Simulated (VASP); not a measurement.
# F (I4/mmm) in VASP: electric field gradients with PBE

Aim: the electric field gradients of F with PBE.

All numbers are computed with VASP 6.6.1; they aren't measurements. Logs are shortened: lines on timing, memory, paths and dates and some standing lists are left out, and cuts for length are marked.

## 1. The cell of the first run

It takes space group I4/mmm (No. 139, tetragonal). The conventional cell has a = 2.640 Å, b = 2.640 Å, c = 2.721 Å, α = 90.00°, β = 90.00°, γ = 90.00°. F (site symmetry 4/mmm) has 14 F at 2.31 to 2.72 Å within 3.1 Å.

## 2. Electric field gradients, PBE (x and y stretched by -3 %, z held)

INCAR reads:

```
SYSTEM = F
PREC = Accurate ; ENCUT = 520
EDIFF = 1E-8 ; ISMEAR = -1
SIGMA = 0.05 ; LREAL = .FALSE.
LASPH = .TRUE. ; NELM = 120
ALGO = Normal ; ISIF = 2
LWAVE = .FALSE. ; LCHARG = .FALSE.
GGA = PE ; LEFG = .TRUE.
NBANDS = 10 ; GGA_COMPAT = .FALSE.
```

KPOINTS reads:

```
regular mesh
0
G
  18 18 18
  0 0 0
```

POSCAR reads:

```
F
1.0
   -1.3198158298      1.3198158298      1.3606348761
    1.3198158298     -1.3198158298      1.3606348761
    1.3198158298      1.3198158298     -1.3606348761
F
1
Direct
    0.0000000000      0.0000000000      0.0000000000
```

Potentials or basis: VASP PAW PBE potentials, release 64 (F).

The run is started by

```
$ cat potpaw_PBE.64/F/POTCAR > POTCAR
$ mpirun -np 1 vasp_std > vasp.out
```

OUTCAR:

```text
SYSTEM = F
   PREC = Accurate
   ENCUT = 520
   EDIFF = 1E-8
   ISMEAR = -1
   LREAL = .FALSE.
   LASPH = .TRUE.
   NELM = 120
   ISIF = 2
   GGA = PE

 ion  position               nearest neighbor table
   1  0.000  0.000  0.000-

  LATTYP: Found a body centered tetragonal cell.
 ALAT       =     2.6396316596
 C/A-ratio  =     1.0309278351

  Lattice vectors:

 A1 = (  -1.3198158298,   1.3198158298,   1.3606348761)
 A2 = (   1.3198158298,  -1.3198158298,   1.3606348761)
 A3 = (   1.3198158298,   1.3198158298,  -1.3606348761)

Analysis of symmetry for initial positions (statically):
=====================================================================
 Subroutine PRICEL returns:
 Original cell was already a primitive cell.

 Routine SETGRP: Setting up the symmetry group for a
 body centered tetragonal supercell.

 Subroutine GETGRP returns: Found 16 space group operations
 (whereof 16 operations were pure point group operations)
 out of a pool of 16 trial point group operations.

The static configuration has the point symmetry D_4h.

Analysis of symmetry for dynamics (positions and initial velocities):
=====================================================================
 Subroutine PRICEL returns:
 Original cell was already a primitive cell.

 Routine SETGRP: Setting up the symmetry group for a
 body centered tetragonal supercell.

 Subroutine GETGRP returns: Found 16 space group operations
 (whereof 16 operations were pure point group operations)
 out of a pool of 16 trial point group operations.

The dynamic configuration has the point symmetry D_4h.

 Subroutine INISYM returns: Found 16 space group operations
 (whereof 16 operations are pure point group operations),
 and found     1 'primitive' translations

----------------------------------------------------------------------------------------

                                     Primitive cell

  volume of cell :       9.4804

  direct lattice vectors                    reciprocal lattice vectors
    -1.319815830  1.319815830  1.360634876     0.000000000  0.378840736  0.367475514
     1.319815830 -1.319815830  1.360634876     0.378840736  0.000000000  0.367475514
     1.319815830  1.319815830 -1.360634876     0.378840736  0.378840736  0.000000000

  length of vectors
     2.309795427  2.309795427  2.309795427     0.527786468  0.527786468  0.535761706

  position of ions in fractional coordinates (direct lattice)
     0.000000000  0.000000000  0.000000000

  ion indices of the primitive-cell ions
   primitive index   ion index
                 1           1

----------------------------------------------------------------------------------------

 KPOINTS: regular mesh

Automatic generation of k-mesh.
 Grid dimensions read from file:
 generate k-points for:   18   18   18

 Generating k-lattice:

  Cartesian coordinates                     Fractional coordinates (reciprocal lattice)
     0.000000000  0.021046708  0.020415306     0.055555556  0.000000000  0.000000000
     0.021046708  0.000000000  0.020415306     0.000000000  0.055555556  0.000000000
     0.021046708  0.021046708  0.000000000     0.000000000  0.000000000  0.055555556

  Length of vectors
     0.029321470  0.029321470  0.029764539

  Shift w.r.t. Gamma in fractional coordinates (k-lattice)
     0.000000000  0.000000000  0.000000000

 Subroutine IBZKPT returns following result:
 ===========================================

 Found    480 irreducible k-points:

 Following reciprocal coordinates:
            Coordinates               Weight
  0.000000  0.000000  0.000000      1.000000
  0.055556 -0.000000  0.000000      8.000000
  0.111111 -0.000000  0.000000      8.000000
  0.166667 -0.000000  0.000000      8.000000
  0.222222 -0.000000  0.000000      8.000000
  0.277778  0.000000  0.000000      8.000000
[... 16 lines left out ...]
 -0.277778  0.055556  0.000000     16.000000
 -0.222222  0.055556 -0.000000     16.000000
 [... further k-points ...]
   k-points           NKPTS =    480   k-points in BZ     NKDIM =    480   number of bands    NBANDS=     10
   number of dos      NEDOS =    301   number of ions     NIONS =      1
   total plane-waves  NPLWV =   5832
   dimension x,y,z NGX =    18 NGY =   18 NGZ =   18
   dimension x,y,z NGXF=    36 NGYF=   36 NGZF=   36
   ions per type =               1
   NGX,Y,Z   is equivalent  to a cutoff of  12.96, 12.96, 12.96 a.u.
   NGXF,Y,Z  is equivalent  to a cutoff of  25.91, 25.91, 25.91 a.u.
 SYSTEM =  F
   PREC   = accura    normal or accurate (medium, high low for compatibility)
   ISTART =      0    job   : 0-new  1-cont  2-samecut
   ICHARG =      2    charge: 1-file 2-atom 10-const
   ISPIN  =      1    spin polarized calculation?
   LNONCOLLINEAR =      F non collinear calculations
   LSORBIT =      F    spin-orbit coupling
   LASPH  =      T    aspherical Exc in radial PAW
   ENCUT  =  520.0 eV  38.22 Ry    6.18 a.u.   4.29  4.29  4.29*2*pi/ulx,y,z
   NELM   =    120;   NELMIN=  2; NELMDL= -5     # of ELM steps
   EDIFF  = 0.1E-07   stopping-criterion for ELM
   LREAL  =      F    real-space projection
   EDIFFG = 0.1E-06   stopping-criterion for IOM
   NSW    =      0    number of steps for IOM
   IBRION =     -1    ionic relax: 0-MD 1-quasi-New 2-CG
   NFREE  =      0    steps in history (QN), initial steepest desc. (CG)
   ISIF   =      2    stress and relaxation
   ISYM   =      2    0-nonsym 1-usesym 2-fastsym
   POTIM  = 0.5000    time-step for ionic-motion
   TEBEG  =    0.0;   TEEND  =   0.0 temperature during run
   PSTRESS=    0.0 pullay stress
   NELECT =       7.0000    total number of electrons
   NUPDOWN=      -1.0000    fix difference up-down
   EMIN   =  10.00;   EMAX   =-10.00  energy-range for DOS
   EFERMI =   0.00;   METHOD = LEGACY
   ISMEAR =    -1;   SIGMA  =   0.05  broadening in eV -4-tet -1-fermi 0-gaus
   EFERMI_NEDOS =   21; number of points for ismear=-14 and -15
   IALGO  =     38    algorithm
   IMIX   =      4    mixing-type and parameters
     AMIX     =   0.40;   BMIX     =  1.00
     AMIX_MAG =   1.60;   BMIX_MAG =  1.00
  volume/ion in A,a.u.               =       9.48        63.98
  Fermi-wavevector in a.u.,A,eV,Ry     =   1.479670  2.796170 29.788898  2.189422
  Thomas-Fermi vector in A             =   2.593799
   LORBIT       =      0    0 simple, 1 ext, 2 COOP (PROOUT), +10 PAW based schemes
   GGA     = PE    functional components
   LHFCALC =     F    Hartree Fock is set to
   AEXX    =    0.0000 exact exchange contribution
   IVDW    =     0    specifies the selected vdW correction
   LEPSILON=     F    determine dielectric tensor
   LRPA    =     F    only Hartree local field effects (RPA)
 non-spin polarized calculation
  energy-cutoff  :      520.00
  volume of cell :        9.48
 maximum number of plane-waves:       264
 NGX is ok and might be reduce to    18
   NGX =  9   NGY =  9   NGZ =  9

 number of electron       6.9999990 magnetization

 Free energy of the ion-electron system (eV)
  ---------------------------------------------------
  ext. energy  EPLUGINS =         0.00000000
  ---------------------------------------------------
  free energy    TOTEN  =        -0.81594976 eV

  energy without entropy =       -0.79333893  energy(sigma->0) =       -0.80464434

 E-fermi :  -2.8116     XC(G=0): -10.6647

 val. band max:       -2.8117925001   @ k =   0.3889   0.2222   0.0000
 cond. band min:      -2.8106904602   @ k =  -0.3889   0.5000   0.0556
 fundamental gap:      0.0011020399
 Fermi energy:        -2.8115906670

 k-point     1 :       0.0000    0.0000    0.0000
  band No.  band energies     occupation
      1     -24.9705      2.00000
      2      -2.3387      0.00016
      3      -2.3117      0.00009
      4      -2.3117      0.00009
      5      11.4554      0.00000
      6      34.0479      0.00000
      7      34.0479      0.00000
      8      35.1140      0.00000
      9      37.0465      0.00000
     10      38.2132      0.00000

 k-point     2 :       0.0556   -0.0000    0.0000
  band No.  band energies     occupation
      1     -24.9209      2.00000
      2      -2.4931      0.00342
      3      -2.3468      0.00018
      4      -2.3279      0.00013
      5      11.6451      0.00000
      6      33.1457      0.00000
      7      33.6565      0.00000
      8      34.9577      0.00000
      9      36.0740      0.00000
     10      37.2508      0.00000

 k-point     3 :       0.1111   -0.0000    0.0000
  band No.  band energies     occupation
      1     -24.7763      2.00000
      2      -2.9592      1.90065
      3      -2.4469      0.00136
      4      -2.3385      0.00016
      5      12.1777      0.00000
      6      30.7731      0.00000
      7      32.3930      0.00000
      8      35.3385      0.00000
      9      35.8953      0.00000
     10      36.2487      0.00000

 k-point     4 :       0.1667   -0.0000    0.0000
  band No.  band energies     occupation
      1     -24.5474      2.00000
      2      -3.6400      2.00000
      3      -2.5978      0.02740
      4      -2.3539      0.00021
      5      12.9642      0.00000
      6      28.2623      0.00000
      7      30.9722      0.00000
      8      35.2559      0.00000
      9      36.1633      0.00000
     10      36.5318      0.00000

 k-point     5 :       0.2222   -0.0000    0.0000
  band No.  band energies     occupation
      1     -24.2541      2.00000
      2      -4.4348      2.00000
      3      -2.7789      0.68411
      4      -2.3732      0.00031
      5      13.9015      0.00000
      6      26.0127      0.00000
      7      29.6802      0.00000
      8      34.6985      0.00000
      9      37.2274      0.00000
     10      37.2677      0.00000

 k-point     6 :       0.2778    0.0000    0.0000
  band No.  band energies     occupation
      1     -23.9238      2.00000
      2      -5.2485      2.00000
      3      -2.9670      1.91442
      4      -2.3943      0.00047
      5      14.8910      0.00000
      6      24.1067      0.00000
      7      28.5918      0.00000
      8      34.3891      0.00000
      9      37.9871      0.00000
     10      38.5430      0.00000
[... 183 lines left out ...]
 k-point    21 :      -0.3889    0.0556    0.0000
  band No.  band energies     occupation
      1     -23.4184      2.00000
      2      -6.3073      2.00000
      3      -3.2613      1.99975
      4      -2.4820      0.00274
      5      16.4002      0.00000
      6      21.9084      0.00000
      7      27.0464      0.00000
      8      34.4153      0.00000
      9      39.2255      0.00000
     10      40.4343      0.00000

 k-point    22 :      -0.3333    0.0556   -0.0000
  band No.  band energies     occupation
      1     -23.7260      2.00000
      2      -5.6472      2.00000
      3      -3.0909      1.99252
      4      -2.4625      0.00186
      5      15.4925      0.00000
      6      23.2583      0.00000
      7      27.7286      0.00000
      8      34.4318      0.00000
      9      38.7137      0.00000
     10      39.1775      0.00000

 k-point    23 :      -0.2778    0.0556    0.0000
  band No.  band energies     occupation
      1     -24.0571      2.00000
      2      -4.8845      2.00000
      3      -2.8937      1.67554
      4      -2.4401      0.00119
      5      14.5126      0.00000
      6      24.9664      0.00000
      7      28.6290      0.00000
      8      34.5952      0.00000
      9      37.8002      0.00000
     10      38.1165      0.00000

 k-point    24 :      -0.2222    0.0556   -0.0000
  band No.  band energies     occupation
      1     -24.3702      2.00000
      2      -4.0979      2.00000
      3      -2.6931      0.17104
      4      -2.4174      0.00075
      5      13.5443      0.00000
      6      27.0183      0.00000
      7      29.7372      0.00000
      8      34.8977      0.00000
      9      36.6217      0.00000
     10      37.4744      0.00000

 [... further k-points ...]
[... 5 lines left out ...]
  --------------------------------------------------------------------------------------
  -------------------------------------------------------------------------------------
  Total        0.2041258      0.2041258      0.1413690      0.0000000      0.0000000      0.0000000
  in kB       34.4969140     34.4969140     23.8911131      0.0000000      0.0000000      0.0000000
  external PRESSURE =      30.9616471 kB  Pullay stress =       0.0000000 kB

 VOLUME and BASIS-vectors are now :
 -----------------------------------------------------------------------------
  energy-cutoff  :      520.00
  volume of cell :        9.48
      direct lattice vectors                 reciprocal lattice vectors
    -1.319815830  1.319815830  1.360634876     0.000000000  0.378840736  0.367475514
     1.319815830 -1.319815830  1.360634876     0.378840736  0.000000000  0.367475514
     1.319815830  1.319815830 -1.360634876     0.378840736  0.378840736  0.000000000

 POSITION                                       TOTAL-FORCE (eV/Angst)
 -----------------------------------------------------------------------------------
      0.00000      0.00000      0.00000        -0.000000      0.000000      0.000000
 -----------------------------------------------------------------------------------
    total drift:                                0.000000      0.000000      0.000000

  FREE ENERGIE OF THE ION-ELECTRON SYSTEM (eV)
  ---------------------------------------------------
  free  energy   TOTEN  =        -0.8159497580 eV

  energy  without entropy=       -0.7933389260  energy(sigma->0) =       -0.80464434

 Electric field gradients (V/A^2)
---------------------------------------------------------------------
 ion       V_xx      V_yy      V_zz      V_xy      V_xz      V_yz
---------------------------------------------------------------------
   1      -4.536    -4.536     9.072     0.004     0.004     0.004
---------------------------------------------------------------------

 Electric field gradients after diagonalization (V/A^2)
 (convention: |V_zz| > |V_xx| > |V_yy|)
----------------------------------------------------------------------
 ion       V_xx      V_yy      V_zz     asymmetry (V_yy - V_xx)/ V_zz
----------------------------------------------------------------------
   1      -4.540    -4.532     9.072       0.001
----------------------------------------------------------------------

           NMR quadrupolar parameters

 Cq : quadrupolar parameter    Cq=e*Q*V_zz/h
 eta: asymmetry parameters     (V_yy - V_xx)/ V_zz
 Q  : nuclear electric quadrupole moment in mb (millibarn)
----------------------------------------------------------------------
 ion       Cq(MHz)       eta       Q (mb)
----------------------------------------------------------------------
   1       0.022       0.001       1.000
----------------------------------------------------------------------
```

Run time: 37 s. Hardware: 1 thread of Intel Xeon 8481C, shared host; peak memory 0.14 GiB.

What came out:

```
Free energy                             : -0.8159 eV
Pressure                                : 3.1 GPa
Band gap on the k mesh                  : zero (an odd number of electrons rules out a gap without spin polarisation)
Largest electric field gradient by atom : F +9.1 V/Å²
```

Electric field gradients, principal values (V/Å²):
```
atom   least  middle  greatest (by size)
 1 F  -4.532  -4.540               9.072
```

Caveat: the cell differs from its parent crystal (x and y stretched by -3 %, z held); the cell stands under pressure; the nearest neighbours stand farther apart than a usual bond; without QUAD_EFG the Cq values of the log hold for a quadrupole moment of 1 mb, not for the nuclei; an odd number of electrons without spin polarisation forces a metal; a magnetic or distorted state may lie lower.
